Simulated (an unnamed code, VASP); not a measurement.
**SnPb3S4: VASP beside the unnamed code**

```
Sn Pb S
1.0
     0.00022   -0.00022    4.21771
     4.24751   -5.99330    0.00021
     4.23324    5.98312    0.00013
Sn Pb S
1 3 4
Direct
  0.50032 0.51641 0.50208
  0.00008 0.00736 0.50209
  0.00014 0.50282 0.00095
  0.50014 0.01243 0.00372
  0.99971 0.24487 0.24385
  0.99974 0.73458 0.73300
  0.49993 0.24338 0.75452
  0.49994 0.73815 0.25979
```

Change from the starting cell: cell x1, atoms moved at random (sigma 0.1 Å) and cell strained at random (1.5 %), then relaxed without symmetry.

Alike in both runs: functional PBE; k mesh 6 × 4 × 4; occupations gaussian, width 0.2 eV; no spin polarisation.

The unnamed code relaxed the structure, and its values are those at the end. VASP's run is a single point on that final structure, the one shown.

|  | VASP | unnamed code |
| --- | --- | --- |
| version | VASP 6.6.1 | unnamed code |
| potentials or method | VASP PAW PBE potentials, release 64 (Sn_d, Pb_d, S) | scalar-relativistic, plane waves, PAW |
| plane-wave cutoff (eV) | 500 | 420 |
| valence electrons in the cell | 80 | 80 |

|  | VASP | unnamed code | unnamed code less VASP |
| --- | --- | --- | --- |
| gap on the k mesh at the Fermi level (eV) | 0.11 | 0.11 | +0.001 |
| least direct gap on the mesh (eV) | 0.11 | 0.11 | +0.001 |
| pressure (GPa) | 0.0 | 0.0 | +0.06 |
| rms of the force components (eV/Å) | 0.004 | 0.004 | -0.0001 |

Neither program's run includes spin-orbit coupling.

Time and hardware:

- unnamed code: 256 s of wall time on 1 thread of an Arm Neoverse V2, started by `dft run input.yaml --threads 1 --pin off --max-ram 2560MiB --backend cpu --events-out ev --progress --plain --runs-dir out`.

Each time is that of a single run on a host shared with other jobs, which can slow it. The unnamed code's time covers its whole relaxation, of 6 steps. The unnamed code was a development build.
